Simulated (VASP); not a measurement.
# Ge (P6_3/mmc) in VASP: further runs

The runs below take Ge through single point, with PBEsol.

Program: VASP 6.6.1. These are calculated values, not measurements. Logs are shortened: lines on timing, memory, paths and dates and some standing lists are left out, and cuts for length are marked.

## (1) The cell of the first run

The structure is hexagonal, space group P6_3/mmc (No. 194). Conventional cell: a = 2.494 Å, b = 2.494 Å, c = 4.071 Å, α = 90.00°, β = 90.00°, γ = 120.00°. Within 3.3 Å of Ge (site symmetry -6m2) lie 12 Ge at 2.49 Å.

This isn't the form of Ge at room conditions, which is diamond.

## (2) Single point, PBEsol

INCAR reads:

```
PREC = Accurate
ENCUT = 520
EDIFF = 1E-6
ISMEAR = -1
SIGMA = 0.08
LREAL = F
LASPH = T
NELM = 80
ALGO = Normal
ISIF = 2
LWAVE = F
LCHARG = F
GGA = PS
NBANDS = 21
```

KPOINTS reads:

```
regular mesh
0
Gamma
  17 17 9
```

POSCAR reads:

```
Ge
1.0
    2.4939841777      0.0000000000      0.0000000000
   -1.2469920888      2.1598536545      0.0000000000
    0.0000000000      0.0000000000      4.0707585444
Ge
2
Direct
    0.3333333333      0.6666666667      0.2500000000
    0.6666666667      0.3333333333      0.7500000000
```

Potentials or basis: VASP PAW PBE potentials, release 64 (Ge_d).

On the command line:

```console
> cat potpaw_PBE.64/Ge_d/POTCAR > POTCAR
> mpirun -np 1 vasp_std > vasp.out
```

OUTCAR:

```text
PREC = Accurate
   ENCUT = 520
   EDIFF = 1E-6
   ISMEAR = -1
   LREAL = F
   LASPH = T
   NELM = 80
   ISIF = 2
   GGA = PS

 ion  position               nearest neighbor table
   1  0.333  0.667  0.250-   2 2.49   2 2.49   2 2.49   2 2.49   2 2.49   2 2.49
   2  0.667  0.333  0.750-   1 2.49   1 2.49   1 2.49   1 2.49   1 2.49   1 2.49

  LATTYP: Found a hexagonal cell.
 ALAT       =     2.4939841777
 C/A-ratio  =     1.6322311027

  Lattice vectors:

 A1 = (   2.4939841777,   0.0000000000,   0.0000000000)
 A2 = (  -1.2469920888,   2.1598536545,   0.0000000000)
 A3 = (   0.0000000000,   0.0000000000,   4.0707585444)

Analysis of symmetry for initial positions (statically):
=====================================================================
 Subroutine PRICEL returns:
 Original cell was already a primitive cell.

 Routine SETGRP: Setting up the symmetry group for a
 hexagonal supercell.

 Subroutine GETGRP returns: Found 24 space group operations
 (whereof 12 operations were pure point group operations)
 out of a pool of 24 trial point group operations.

The static configuration has the point symmetry D_3d.
 The point group associated with its full space group is D_6h.

Analysis of symmetry for dynamics (positions and initial velocities):
=====================================================================
 Subroutine PRICEL returns:
 Original cell was already a primitive cell.

 Routine SETGRP: Setting up the symmetry group for a
 hexagonal supercell.

 Subroutine GETGRP returns: Found 24 space group operations
 (whereof 12 operations were pure point group operations)
 out of a pool of 24 trial point group operations.

The dynamic configuration has the point symmetry D_3d.
 The point group associated with its full space group is D_6h.

 Subroutine INISYM returns: Found 24 space group operations
 (whereof 12 operations are pure point group operations),
 and found     1 'primitive' translations

----------------------------------------------------------------------------------------

                                     Primitive cell

  volume of cell :      21.9277

  direct lattice vectors                    reciprocal lattice vectors
     2.493984178  0.000000000  0.000000000     0.400964853  0.231497166  0.000000000
    -1.246992089  2.159853654  0.000000000     0.000000000  0.462994332  0.000000000
     0.000000000  0.000000000  4.070758544     0.000000000  0.000000000  0.245654462

[... 79 lines left out ...]
   LSORBIT =      F    spin-orbit coupling
   LASPH  =      T    aspherical Exc in radial PAW
   ENCUT  =  520.0 eV  38.22 Ry    6.18 a.u.   4.64  4.64  7.57*2*pi/ulx,y,z
   NELM   =     80;   NELMIN=  2; NELMDL= -5     # of ELM steps
   EDIFF  = 0.1E-05   stopping-criterion for ELM
   LREAL  =      F    real-space projection
   EDIFFG = 0.1E-04   stopping-criterion for IOM
   NSW    =      0    number of steps for IOM
   IBRION =     -1    ionic relax: 0-MD 1-quasi-New 2-CG
   NFREE  =      0    steps in history (QN), initial steepest desc. (CG)
   ISIF   =      2    stress and relaxation
   ISYM   =      2    0-nonsym 1-usesym 2-fastsym
   POTIM  = 0.5000    time-step for ionic-motion
   TEBEG  =    0.0;   TEEND  =   0.0 temperature during run
   PSTRESS=    0.0 pullay stress
   NELECT =      28.0000    total number of electrons
   NUPDOWN=      -1.0000    fix difference up-down
   EMIN   =  10.00;   EMAX   =-10.00  energy-range for DOS
   EFERMI =   0.00;   METHOD = LEGACY
   ISMEAR =    -1;   SIGMA  =   0.08  broadening in eV -4-tet -1-fermi 0-gaus
   EFERMI_NEDOS =   21; number of points for ismear=-14 and -15
   IALGO  =     38    algorithm
   IMIX   =      4    mixing-type and parameters
     AMIX     =   0.40;   BMIX     =  1.00
     AMIX_MAG =   1.60;   BMIX_MAG =  1.00
  volume/ion in A,a.u.               =      10.96        73.99
  Fermi-wavevector in a.u.,A,eV,Ry     =   1.776082  3.356309 42.919141  3.154468
  Thomas-Fermi vector in A             =   2.841747
   LORBIT       =      0    0 simple, 1 ext, 2 COOP (PROOUT), +10 PAW based schemes
   GGA     = PS    functional components
   LHFCALC =     F    Hartree Fock is set to
   AEXX    =    0.0000 exact exchange contribution
   IVDW    =     0    specifies the selected vdW correction
   LEPSILON=     F    determine dielectric tensor
   LRPA    =     F    only Hartree local field effects (RPA)
 non-spin polarized calculation
  energy-cutoff  :      520.00
  volume of cell :       21.93
 maximum number of plane-waves:       607
 NGX is ok and might be reduce to    20

 number of electron      27.9999980 magnetization

 Free energy of the ion-electron system (eV)
  ---------------------------------------------------
  ext. energy  EPLUGINS =         0.00000000
  ---------------------------------------------------
  free energy    TOTEN  =        -5.85316500 eV

  energy without entropy =       -5.84301123  energy(sigma->0) =       -5.84808812

 E-fermi :  14.4799     XC(G=0): -14.4828

 val. band max:       14.4652940541   @ k =   0.1765   0.1765   0.1111
 cond. band min:      14.4862030236   @ k =   0.4118   0.1176   0.0000
 fundamental gap:      0.0209089694
 Fermi energy:        14.4798990952

 k-point     1 :       0.0000    0.0000    0.0000
  band No.  band energies     occupation
      1     -11.3208      2.00000
      2     -11.1715      2.00000
      3     -11.1388      2.00000
      4     -11.1388      2.00000
      5     -11.0942      2.00000
      6     -11.0942      2.00000
[... 565 lines left out ...]
     20      30.5407      0.00000
     21      31.9841      0.00000

 [... further k-points ...]

------------------------ aborting loop because EDIFF is reached ----------------------------------------

  FORCE on cell =-STRESS in cart. coord.  units (eV):
  Direction    XX          YY          ZZ          XY          YZ          ZX
  --------------------------------------------------------------------------------------
  -------------------------------------------------------------------------------------
  Total       16.5081144     16.5081144     16.5097070      0.0000000      0.0000000      0.0000000
  in kB     1206.1871305   1206.1871305   1206.3034954      0.0000000      0.0000000      0.0000000
  external PRESSURE =    1206.2259188 kB  Pullay stress =       0.0000000 kB

 VOLUME and BASIS-vectors are now :
 -----------------------------------------------------------------------------
  energy-cutoff  :      520.00
  volume of cell :       21.93
      direct lattice vectors                 reciprocal lattice vectors
     2.493984178  0.000000000  0.000000000     0.400964853  0.231497166  0.000000000
    -1.246992089  2.159853654  0.000000000     0.000000000  0.462994332  0.000000000
     0.000000000  0.000000000  4.070758544     0.000000000  0.000000000  0.245654462

 POSITION                                       TOTAL-FORCE (eV/Angst)
 -----------------------------------------------------------------------------------
     -0.00000      1.43990      1.01769        -0.000000      0.000000      0.000000
      1.24699      0.71995      3.05307         0.000000     -0.000000      0.000000
 -----------------------------------------------------------------------------------
    total drift:                               -0.000000      0.000000     -0.000000

  FREE ENERGIE OF THE ION-ELECTRON SYSTEM (eV)
  ---------------------------------------------------
  free  energy   TOTEN  =        -5.8531650017 eV

  energy  without entropy=       -5.8430112285  energy(sigma->0) =       -5.84808812
```

OSZICAR:

```text
N       E                     dE             d eps       ncg     rms          rms(c)
DAV:   1     0.155842445669E+03    0.15584E+03   -0.13132E+04  8555   0.423E+03
DAV:   2     0.103108484803E+02   -0.14553E+03   -0.14015E+03  6985   0.548E+02
DAV:   3    -0.581283441896E+01   -0.16124E+02   -0.15952E+02  7631   0.117E+02
DAV:   4    -0.608131445112E+01   -0.26848E+00   -0.26825E+00  8130   0.179E+01
DAV:   5    -0.608383662620E+01   -0.25222E-02   -0.25221E-02  7811   0.174E+00    0.458E+00
DAV:   6    -0.593373770936E+01    0.15010E+00   -0.40966E-02  9733   0.435E+00    0.248E+00
DAV:   7    -0.585460061425E+01    0.79137E-01   -0.41068E-02  9452   0.280E+00    0.147E-01
DAV:   8    -0.585315975557E+01    0.14409E-02   -0.25386E-03  9378   0.116E+00    0.815E-02
DAV:   9    -0.585317855012E+01   -0.18795E-04   -0.12612E-04  7772   0.113E-01    0.176E-02
DAV:  10    -0.585316507713E+01    0.13473E-04   -0.82153E-06  9789   0.625E-02    0.821E-04
DAV:  11    -0.585316500175E+01    0.75381E-07   -0.14327E-07  5066   0.543E-03
   1 F= -.58531650E+01 E0= -.58480881E+01  d E =-.101538E-01
```

It took 34 s on 1 thread of Intel Xeon 8481C, shared host; peak memory 0.18 GiB.

Results:

```
Free energy            : -5.8532 eV
Pressure               : 120.6 GPa
Band gap on the k mesh : zero (bands 14 and 15 overlap by 15.84 eV)
```

Caveat: the cell stands under pressure; the PAW data sets were made with another functional, which shifts forces and pressure a little.

## (3) Single point, PBEsol

INCAR reads:

```
SYSTEM = Ge
PREC = Accurate
ENCUT = 520
EDIFF = 1E-6
ISMEAR = -1
SIGMA = 0.08
LREAL = .False.
LASPH = .True.
NELM = 60
ALGO = Normal
ISIF = 2
LWAVE = .False.
LCHARG = .True.
GGA = PS
LELF = .True.
LVHAR = .True.
NBANDS = 21
```

KPOINTS reads:

```
Automatic mesh
0
Gamma
  17 17 9
  0 0 0
```

POSCAR reads:

```
Ge
1.0
    2.4942418580      0.0000000000      0.0000000000
   -1.2471209290      2.1600768122      0.0000000000
    0.0000000000      0.0000000000      4.0713235490
Ge
2
Direct
    0.3333333333      0.6666666667      0.2500000000
    0.6666666667      0.3333333333      0.7500000000
```

Potentials or basis: VASP PAW PBE potentials, release 64 (Ge_d).

On the command line:

```console
> cat potpaw_PBE.64/Ge_d/POTCAR > POTCAR
> mpirun -np 1 vasp_std > vasp.out
```

It took 35 s on 1 thread of Intel Xeon 8481C, shared host; peak memory 0.18 GiB.

It converged, with:

```
Free energy            : -5.8589 eV
Pressure               : 120.4 GPa
Band gap on the k mesh : zero (bands 14 and 15 overlap by 15.83 eV)
```

Levels at points of the mesh, in eV from the Fermi level:
| k point | band 10 | band 11 | band 12 | band 13 | band 14 | band 15 | band 16 | band 17 | band 18 | band 19 |
| --- | --- | --- | --- | --- | --- | --- | --- | --- | --- | --- |
| (0.00, 0.00, 0.00) | -25.23 | -19.39 | -9.99 | -9.63 | 11.02 | 11.02 | 13.58 | 13.58 | 15.08 | 15.47 |

Caveat: the cell stands under pressure; the PAW data sets were made with another functional, which shifts forces and pressure a little.

The gap in the log of VASP goes by the Fermi energy; the results here count the filled bands.